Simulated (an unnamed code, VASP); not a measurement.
## Two plane-wave programs on Y

File INCAR:

```
PREC = Accurate
ENCUT = 520
EDIFF = 1E-8
ISMEAR = -1
SIGMA = 0.05
LREAL = F
LASPH = T
NELM = 100
ALGO = Normal
ISIF = 2
LWAVE = F
LCHARG = F
LEFG = T
NBANDS = 12
```

KPOINTS

```
regular mesh
0
Gamma
  13 13 13
```

POSCAR

```
Y
1.0
    0.0000000000      2.4850000000      2.4601500000
    2.4850000000      0.0000000000      2.4601500000
    2.4850000000      2.4850000000      0.0000000000
Y
1
Direct
    0.0000000000      0.0000000000      0.0000000000
```

Input for the unnamed code:

```yaml
crystal:
  lattice:
    - [0.0, 2.485, 2.46015]
    - [2.485, 0.0, 2.46015]
    - [2.485, 2.485, 0.0]
  atoms:
    - { symbol: "Y", position: [0.0, 0.0, 0.0] }
kpoints:
  mp_grid: { grid: [13, 13, 13] }
scf:
  occupations: { method: fermi_dirac, width: 0.05 }
hamiltonian:
  xc: lda
  pseudopotentials: { kind: paw }
output:
  forces: true
  stress: true
  eigenvalues: true
  efg: { contact_densities: true }
```

Change from the starting cell: zz strain of -1 %, PAW files.

Alike in both runs: task electric field gradients; functional LDA; k mesh 13 × 13 × 13; occupations fermi-dirac, width 0.05 eV; no spin polarisation.

|  | VASP | unnamed code |
| --- | --- | --- |
| version | VASP 6.6.1 | unnamed code |
| potentials or method | VASP PAW LDA potentials, release 64 (Y_sv) | PAW with the unnamed code's default frozen-core files, scalar-relativistic |
| plane-wave cutoff (eV) | 520 | 420 |
| valence electrons in the cell | 11 | 11 |

|  | VASP | unnamed code | unnamed code less VASP |
| --- | --- | --- | --- |
| pressure (GPa) | -1.5 | -1.3 | +0.13 |
| traceless stress, the component that is largest in VASP (GPa) | 0.22 | 0.22 | -0.002 |
| size of Vzz on the site where it differs most (V/Å²) | 0.8 | 0.9 | +0.05 |

LDA's correlation is that of Perdew and Zunger in VASP and of Perdew and Wang (1992) in the unnamed code.

Run times:

|  | unnamed code | VASP |
| --- | --- | --- |
| wall time | 3.4 s | not given |
| run on | 1 thread | 1 core |
| processor | Arm Neoverse V2 | AMD EPYC 9R45 (Zen 5) |
| launch command | `dft run input.yaml --threads 1 --pin off --max-ram 3072MiB --backend cpu --events-out ev --progress --plain --runs-dir out` | `mpirun -np 1 vasp_std > vasp.out` |

Each time is that of a single run on a host shared with other jobs, which can slow it. A time includes anything else that the run computed. The unnamed code was a development build.
